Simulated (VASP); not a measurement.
A run of VASP 6.6.1 is set up as follows.

File INCAR:

```
SYSTEM = Ge
PREC     = Accurate       ! precision mode
ENCUT    = 500            ! plane-wave cutoff, eV
EDIFF    = 1E-6           ! SCF threshold, eV
ISMEAR   = 0              ! smearing method
SIGMA    = 0.1            ! smearing width, eV
LREAL    = .FALSE.        ! projectors in reciprocal space
LASPH    = .TRUE.         ! aspherical terms in the spheres
NELM     = 120            ! most SCF steps
ALGO     = Normal         ! electronic algorithm
ISIF     = 2              ! what is computed and relaxed
LWAVE    = .FALSE.        ! write WAVECAR
LCHARG   = .FALSE.        ! write CHGCAR
GGA      = PE             ! functional
NBANDS   = 36             ! bands
GGA_COMPAT= .FALSE.
```

The input KPOINTS:

```
Automatic mesh
0
G
  10 8 10
  0 0 0
```

POSCAR

```
Ge
1.0
    4.0680474585      0.0000000000      0.0000000000
    0.0000000000      5.7530878882      0.0000000000
    0.0000000000      0.0000000000      4.0776655728
Ge
4
Direct
    0.0000000000      0.0001432658      0.0000000000
    0.5000000000      0.5001432658      0.5000000000
    0.0000000000      0.2498567342      0.5000000000
    0.5000000000      0.7498567342      0.0000000000
```

Potentials or basis: VASP PAW PBE potentials, release 64 (Ge_d).

Command:

```bash
$ cat potpaw_PBE.64/Ge_d/POTCAR > POTCAR
$ mpirun -np 1 vasp_std > vasp.out
```

Q: What does it give for the pressure?

A: 0.0 GPa.

Q: Estimate the band gap on the k mesh.

A: Zero (filled and empty bands touch).

Stress tensor (GPa, compression positive):
```
 0.14  0.00  0.00
 0.00  0.05  0.00
 0.00  0.00 -0.12
```

Caveat: semilocal functionals underestimate gaps, and a narrow one can read as zero.

The PBE single point behind this (4 atoms in its input) took 9.5 min of wall time on one MPI rank of virtual AMD Turin. The host was shared with other jobs, which can slow a run.
